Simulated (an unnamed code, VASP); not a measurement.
**ZrS2 in VASP and in the unnamed code**

```xyz
3
Lattice="3.6300 -0.0363 -0.0363 -1.8464 3.1618 -0.0133 -0.0585 -0.0585 5.8500" Properties=species:S:1:pos:R:3 pbc="T T T"
Zr    0.0000    0.0000    0.0000
S    -0.0355    2.0812    1.4369
S     1.7606    0.9858    4.3636
```

Change from the starting cell: equal xy, yz and zx shear strains of -2 %.

Alike in both runs: task single point; functional PBE; k mesh 10 × 10 × 5; occupations fermi-dirac, width 0.01 eV; no spin polarisation.

```csv
,VASP,unnamed code
version,VASP 6.6.1,unnamed code
potentials or method,"VASP PAW PBE potentials, release 64 (Zr_sv, S), cutoff 500 eV","all-electron LAPW, scalar-relativistic"
```

VASP gave:

```
gap on the k mesh at the Fermi level (eV)                     : 0.75
pressure (GPa)                                                : 3.0
traceless stress, the component that is largest in VASP (GPa) : 1.60
rms of the force components (eV/Å)                            : 0.130
```

Task: Estimate the unnamed code's values.

Result: gap on the k mesh at the Fermi level (eV): 0.75; pressure (GPa): 3.1; traceless stress, the component that is largest in VASP (GPa): 1.60; rms of the force components (eV/Å): 0.129.

Atom by atom the forces differ by 0.002 eV/Å (rms over components). The unnamed code ran all-electron here, and VASP with PAW potentials.

How long it took:

|  | VASP | unnamed code |
| --- | --- | --- |
| wall time | not given | 108 s |
| run on | 1 core | 1 thread |
| processor | virtual AMD Turin | Arm Neoverse V1 |
| launch command | `mpirun -np 1 vasp_std > vasp.out` | `dft run input.yaml --threads 1 --pin off --max-ram 4096MiB --backend cpu --events-out ev --progress --plain --runs-dir out` |

Each run was timed once on a shared host, so it is rough. A run may also have computed things that aren't shown. The unnamed code was a development build. These times show the scale of the cost.
